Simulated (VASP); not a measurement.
# Pd (Fm-3m) in VASP: a series of runs

The runs below take Pd through relaxation of cell and atoms, single point, with PBE+D3(BJ).

Program: VASP 6.6.1. These are calculated values, not measurements. Logs are shortened: lines on timing, memory, paths and dates and some standing lists are left out, and cuts for length are marked.

### Step 1. The cell of the first run

Symmetry: Fm-3m, No. 225, cubic system. The conventional cell has a = 3.942 Å, b = 3.942 Å, c = 3.942 Å, α = 90.00°, β = 90.00°, γ = 90.00°. Within 3.7 Å of Pd (site symmetry m-3m) lie 12 Pd at 2.79 Å.

### Step 2. Relaxation of cell and atoms, PBE+D3(BJ)

The input, INCAR:

```
SYSTEM = Pd
  PREC = Accurate
  ENCUT = 500
  EDIFF = 1E-7
  ISMEAR = 0
  SIGMA = 0.1
  LREAL = .False.
  LASPH = .True.
  NELM = 120
  ALGO = Normal
  ISIF = 3
  LWAVE = .False.
  LCHARG = .False.
  GGA = PE
  IVDW = 12
  IBRION = 2
  NSW = 70
  EDIFFG = -0.005
  GGA_COMPAT = .False.
  NELMIN = 4
```

The input, KPOINTS:

```
Automatic mesh
0
Gamma
  18 18 18
  0 0 0
```

The input, POSCAR:

```
Pd
1.0
    0.0000000000      1.9711878716      1.9711878716
    1.9711878716      0.0000000000      1.9711878716
    1.9711878716      1.9711878716      0.0000000000
Pd
1
Direct
    0.0000000000      0.0000000000      0.0000000000
```

Potentials or basis: VASP PAW PBE potentials, release 64 (Pd).

Run with:

```sh
> cat potpaw_PBE.64/Pd/POTCAR > POTCAR
> mpirun -np 1 vasp_std > vasp.out
```

OUTCAR:

```text
SYSTEM = Pd
   PREC = Accurate
   ENCUT = 500
   EDIFF = 1E-7
   ISMEAR = 0
   LREAL = .False.
   LASPH = .True.
   NELM = 120
   ISIF = 3
   GGA = PE
   IVDW = 12
   IBRION = 2
   NSW = 70
   EDIFFG = -0.005
   NELMIN = 4
 IVDW          = 12

 ion  position               nearest neighbor table
   1  0.000  0.000  0.000-

  LATTYP: Found a face centered cubic cell.
 ALAT       =     3.9423757432

  Lattice vectors:

 A1 = (   0.0000000000,   1.9711878716,   1.9711878716)
 A2 = (   1.9711878716,   0.0000000000,   1.9711878716)
 A3 = (   1.9711878716,   1.9711878716,   0.0000000000)

Analysis of symmetry for initial positions (statically):
=====================================================================
 Subroutine PRICEL returns:
 Original cell was already a primitive cell.

 Routine SETGRP: Setting up the symmetry group for a
 face centered cubic supercell.

 Subroutine GETGRP returns: Found 48 space group operations
 (whereof 48 operations were pure point group operations)
 out of a pool of 48 trial point group operations.

The static configuration has the point symmetry O_h .

Analysis of symmetry for dynamics (positions and initial velocities):
=====================================================================
 Subroutine PRICEL returns:
 Original cell was already a primitive cell.

 Routine SETGRP: Setting up the symmetry group for a
 face centered cubic supercell.

 Subroutine GETGRP returns: Found 48 space group operations
 (whereof 48 operations were pure point group operations)
 out of a pool of 48 trial point group operations.

The dynamic configuration has the point symmetry O_h .

 Subroutine INISYM returns: Found 48 space group operations
 (whereof 48 operations are pure point group operations),
 and found     1 'primitive' translations

----------------------------------------------------------------------------------------

                                     Primitive cell

  volume of cell :      15.3184

  direct lattice vectors                    reciprocal lattice vectors
     0.000000000  1.971187872  1.971187872    -0.253654158  0.253654158  0.253654158
     1.971187872  0.000000000  1.971187872     0.253654158 -0.253654158  0.253654158
     1.971187872  1.971187872  0.000000000     0.253654158  0.253654158 -0.253654158

  length of vectors
     2.787680622  2.787680622  2.787680622     0.439341889  0.439341889  0.439341889

  position of ions in fractional coordinates (direct lattice)
     0.000000000  0.000000000  0.000000000

  ion indices of the primitive-cell ions
   primitive index   ion index
                 1           1

----------------------------------------------------------------------------------------

 KPOINTS: Automatic mesh

Automatic generation of k-mesh.
 Grid dimensions read from file:
 generate k-points for:   18   18   18

 Generating k-lattice:

  Cartesian coordinates                     Fractional coordinates (reciprocal lattice)
    -0.014091898  0.014091898  0.014091898     0.055555556  0.000000000  0.000000000
     0.014091898 -0.014091898  0.014091898     0.000000000  0.055555556  0.000000000
     0.014091898  0.014091898 -0.014091898     0.000000000  0.000000000  0.055555556

  Length of vectors
     0.024407883  0.024407883  0.024407883

  Shift w.r.t. Gamma in fractional coordinates (k-lattice)
     0.000000000  0.000000000  0.000000000

 Subroutine IBZKPT returns following result:
 ===========================================

 Found    195 irreducible k-points:

 Following reciprocal coordinates:
            Coordinates               Weight
  0.000000  0.000000  0.000000      1.000000
  0.055556  0.000000  0.000000      8.000000
  0.111111  0.000000  0.000000      8.000000
  0.166667  0.000000  0.000000      8.000000
  0.222222  0.000000  0.000000      8.000000
  0.277778  0.000000  0.000000      8.000000
[... 16 lines left out ...]
 -0.277778  0.055556  0.000000     24.000000
 -0.222222  0.055556  0.000000     24.000000
 [... further k-points ...]
   k-points           NKPTS =    195   k-points in BZ     NKDIM =    195   number of bands    NBANDS=      9
   number of dos      NEDOS =    301   number of ions     NIONS =      1
   total plane-waves  NPLWV =   8000
   dimension x,y,z NGX =    20 NGY =   20 NGZ =   20
   dimension x,y,z NGXF=    40 NGYF=   40 NGZF=   40
   ions per type =               1
   NGX,Y,Z   is equivalent  to a cutoff of  11.93, 11.93, 11.93 a.u.
   NGXF,Y,Z  is equivalent  to a cutoff of  23.85, 23.85, 23.85 a.u.
 SYSTEM =  Pd
   PREC   = accura    normal or accurate (medium, high low for compatibility)
   ISTART =      0    job   : 0-new  1-cont  2-samecut
   ICHARG =      2    charge: 1-file 2-atom 10-const
   ISPIN  =      1    spin polarized calculation?
   LNONCOLLINEAR =      F non collinear calculations
   LSORBIT =      F    spin-orbit coupling
   LASPH  =      T    aspherical Exc in radial PAW
   ENCUT  =  500.0 eV  36.75 Ry    6.06 a.u.   5.08  5.08  5.08*2*pi/ulx,y,z
   NELM   =    120;   NELMIN=  4; NELMDL= -5     # of ELM steps
   EDIFF  = 0.1E-06   stopping-criterion for ELM
   LREAL  =      F    real-space projection
   EDIFFG = -.5E-02   stopping-criterion for IOM
   NSW    =     70    number of steps for IOM
   IBRION =      2    ionic relax: 0-MD 1-quasi-New 2-CG
   NFREE  =      1    steps in history (QN), initial steepest desc. (CG)
   ISIF   =      3    stress and relaxation
   ISYM   =      2    0-nonsym 1-usesym 2-fastsym
   POTIM  = 0.5000    time-step for ionic-motion
   TEBEG  =    0.0;   TEEND  =   0.0 temperature during run
   PSTRESS=    0.0 pullay stress
   NELECT =      10.0000    total number of electrons
   NUPDOWN=      -1.0000    fix difference up-down
   EMIN   =  10.00;   EMAX   =-10.00  energy-range for DOS
   EFERMI =   0.00;   METHOD = LEGACY
   ISMEAR =     0;   SIGMA  =   0.10  broadening in eV -4-tet -1-fermi 0-gaus
   EFERMI_NEDOS =   21; number of points for ismear=-14 and -15
   IALGO  =     38    algorithm
   IMIX   =      4    mixing-type and parameters
     AMIX     =   0.40;   BMIX     =  1.00
     AMIX_MAG =   1.60;   BMIX_MAG =  1.00
  volume/ion in A,a.u.               =      15.32       103.37
  Fermi-wavevector in a.u.,A,eV,Ry     =   1.420158  2.683710 27.440912  2.016850
  Thomas-Fermi vector in A             =   2.541103
   LORBIT       =      0    0 simple, 1 ext, 2 COOP (PROOUT), +10 PAW based schemes
   GGA     = PE    functional components
   LHFCALC =     F    Hartree Fock is set to
   AEXX    =    0.0000 exact exchange contribution
   IVDW    =    12    specifies the selected vdW correction
   LEPSILON=     F    determine dielectric tensor
   LRPA    =     F    only Hartree local field effects (RPA)
 conjugate gradient relaxation of ions
 non-spin polarized calculation
 Gauss-broadening in eV      SIGMA  =   0.10
  energy-cutoff  :      500.00
  volume of cell :       15.32
 maximum number of plane-waves:       397
   NGX = 11   NGY = 11   NGZ = 11

--------------------------------------- Ionic step        1  -------------------------------------------

 number of electron      10.0000000 magnetization

 number of electron       9.9999995 magnetization

 Free energy of the ion-electron system (eV)
  ---------------------------------------------------
  ext. energy  EPLUGINS =         0.00000000
  ---------------------------------------------------
  free energy    TOTEN  =        -5.22591246 eV

  energy without entropy =       -5.21368011  energy(sigma->0) =       -5.21979628

------------------------ aborting loop because EDIFF is reached ----------------------------------------

 Edisp (eV)   -0.64230

 E8    (eV) :    -0.2837
[... 30 lines left out ...]
--------------------------------------- Ionic step        2  -------------------------------------------

 number of electron      10.0000003 magnetization

 E-fermi :  10.9142     XC(G=0): -13.5912

 val. band max:       10.8979593898   @ k =   0.5000   0.0556   0.0000
 cond. band min:      10.9145009009   @ k =   0.5000   0.1111   0.0000
 fundamental gap:      0.0165415111
 Fermi energy:        10.9142479925

 k-point     1 :       0.0000    0.0000    0.0000
  band No.  band energies     occupation
      1       3.2610      2.00000
      2       7.7640      2.00000
      3       7.7640      2.00000
      4       7.7640      2.00000
      5       9.5537      2.00000
      6       9.5537      2.00000
      7      28.1124      0.00000
      8      33.2630      0.00000
      9      33.2630      0.00000
[... 265 lines left out ...]
 k-point    24 :      -0.2222    0.0556    0.0000
  band No.  band energies     occupation
      1       5.0374      2.00000
      2       7.5213      2.00000
      3       8.1192      2.00000
      4       8.1571      2.00000
      5       9.4124      2.00000
      6      10.0000      2.00000
      7      26.3808      0.00000
      8      29.3754      0.00000
      9      33.9067      0.00000

 [... further k-points ...]

------------------------ aborting loop because EDIFF is reached ----------------------------------------

 Edisp (eV)   -0.71444

 E8    (eV) :    -0.3161
[... 147 lines left out ...]
--------------------------------------- Ionic step        6  -------------------------------------------

 number of electron      10.0000000 magnetization

 Free energy of the ion-electron system (eV)
  ---------------------------------------------------
  ext. energy  EPLUGINS =         0.00000000
  ---------------------------------------------------
  free energy    TOTEN  =        -5.21203693 eV

  energy without entropy =       -5.20044329  energy(sigma->0) =       -5.20624011

 E-fermi :   9.8571     XC(G=0): -13.2135

 val. band max:        9.8560526385   @ k =   0.4444   0.1667   0.0000
 cond. band min:       9.8570990128   @ k =  -0.4444   0.3889   0.1111
 fundamental gap:      0.0010463743
 Fermi energy:         9.8570871879

 k-point     1 :       0.0000    0.0000    0.0000
  band No.  band energies     occupation
      1       2.6851      2.00000
      2       6.9993      2.00000
      3       6.9993      2.00000
      4       6.9993      2.00000
      5       8.6220      2.00000
      6       8.6220      2.00000
      7      27.0547      0.00000
      8      31.8588      0.00000
      9      31.8588      0.00000
[... 265 lines left out ...]
 k-point    24 :      -0.2222    0.0556    0.0000
  band No.  band energies     occupation
      1       4.4002      2.00000
      2       6.7781      2.00000
      3       7.3261      2.00000
      4       7.3601      2.00000
      5       8.5012      2.00000
      6       9.0317      2.00000
      7      24.8305      0.00000
      8      28.1210      0.00000
      9      32.1262      0.00000

 [... further k-points ...]

------------------------ aborting loop because EDIFF is reached ----------------------------------------

 Edisp (eV)   -0.67126

 E8    (eV) :    -0.2967
[... 24 lines left out ...]
  FREE ENERGIE OF THE ION-ELECTRON SYSTEM (eV)
  ---------------------------------------------------
  free  energy   TOTEN  =        -5.8832989496 eV

  energy  without entropy=       -5.8717053071  energy(sigma->0) =       -5.87750213

 reached required accuracy - stopping structural energy minimisation
```

Wall time 71 s (1 thread of Intel Xeon 8481C, shared host); peak memory 0.17 GiB.

What came out:

```yaml
Free_energy: -5.8833 eV
Relaxed_volume: 14.68 Å³/atom
Relaxed_cell: a = 2.749 Å, b = 2.749 Å, c = 2.749 Å, α = 60.00°, β = 60.00°, γ = 60.00°
Space_group_after_relaxing_to_0.1_Å: Fm-3m (No. 225)
Energy_gained_by_relaxing: 15.1 meV/atom
Ionic_steps: 6
Pressure_after_relaxing: 0.0 GPa
Band_gap_on_the_k_mesh: zero (bands 5 and 6 overlap by 1.60 eV)
Dispersion_energy_per_atom: -0.671 eV
```

The path:
| step | energy change (eV) | largest force (eV/Å) | pressure (GPa) | volume (Å³) |
| --- | --- | --- | --- | --- |
| 1 | 0.0000 | 0.0000 | -7.26 | 15.32 |
| 2 | 0.0189 | 0.0000 | 13.63 | 13.83 |
| 3 | -0.0151 | 0.0000 | -0.11 | 14.69 |
| 4 | -0.0151 | 0.0000 | 0.06 | 14.68 |
| 5 | -0.0151 | 0.0000 | -0.07 | 14.69 |
| 6 | -0.0151 | 0.0000 | 0.02 | 14.68 |

Final structure:
```
Pd
1.0
     0.00000    1.94356    1.94356
     1.94356    0.00000    1.94356
     1.94356    1.94356    0.00000
Pd
1
Direct
  0.00000 0.00000 0.00000
```

Levels at points of the mesh, in eV from the Fermi level:
| k point | band 1 | band 2 | band 3 | band 4 | band 5 | band 6 | band 7 | band 8 | band 9 |
| --- | --- | --- | --- | --- | --- | --- | --- | --- | --- |
| (0.00, 0.00, 0.00) | -7.17 | -2.86 | -2.86 | -2.86 | -1.24 | -1.24 | 17.20 | 22.00 | 22.00 |
| (0.50, 0.00, 0.00) | -5.33 | -2.91 | -2.91 | -0.02 | -0.02 | 1.01 | 7.36 | 16.56 | 21.16 |
| (0.50, 0.50, 0.00) | -5.43 | -5.14 | -0.05 | 0.29 | 0.29 | 3.35 | 10.82 | 13.24 | 13.24 |

### Step 3. Single point, PBE+D3(BJ)

This run uses another cell than the first one, of 14.71 Å³/atom.

The input, INCAR:

```
SYSTEM = Pd
  ALGO = Normal
  EDIFF = 1E-6
  ENCUT = 500
  GGA = PE
  GGA_COMPAT = .False.
  ISIF = 2
  ISMEAR = 0
  IVDW = 12
  LASPH = .True.
  LCHARG = .False.
  LREAL = .False.
  LWAVE = .False.
  NBANDS = 11
  NELM = 120
  PREC = Accurate
  SIGMA = 0.1
```

The input, KPOINTS:

```
k-points
0
Gamma
  18 18 18
  0 0 0
```

The input, POSCAR:

```
Pd
1.0
    0.0000000000      1.9447806682      1.9447806682
    1.9447806682      0.0000000000      1.9447806682
    1.9447806682      1.9447806682      0.0000000000
Pd
1
Direct
    0.0000000000      0.0000000000      0.0000000000
```

Potentials or basis: VASP PAW PBE potentials, release 64 (Pd).

Run with:

```sh
> cat potpaw_PBE.64/Pd/POTCAR > POTCAR
> mpirun -np 1 vasp_std > vasp.out
```

Wall time 24 s (1 thread of AMD EPYC (Zen 3), shared host); peak memory 0.13 GiB.

Results (log left out):

* Free energy: -5.8830 eV
* Pressure: -0.3 GPa
* Band gap on the k mesh: zero (bands 5 and 6 overlap by 1.59 eV)
* Dispersion energy per atom: -0.670 eV

Levels at points of the mesh, in eV from the Fermi level:
| k point | band 1 | band 2 | band 3 | band 4 | band 5 | band 6 | band 7 | band 8 | band 9 | band 10 |
| --- | --- | --- | --- | --- | --- | --- | --- | --- | --- | --- |
| (0.00, 0.00, 0.00) | -7.16 | -2.85 | -2.85 | -2.85 | -1.23 | -1.23 | 17.20 | 21.99 | 21.99 | 21.99 |
| (0.50, 0.00, 0.00) | -5.31 | -2.90 | -2.90 | -0.02 | -0.02 | 1.01 | 7.35 | 16.56 | 21.14 | 21.14 |
| (0.50, 0.50, 0.00) | -5.41 | -5.12 | -0.05 | 0.29 | 0.29 | 3.35 | 10.80 | 13.23 | 13.23 | 21.62 |
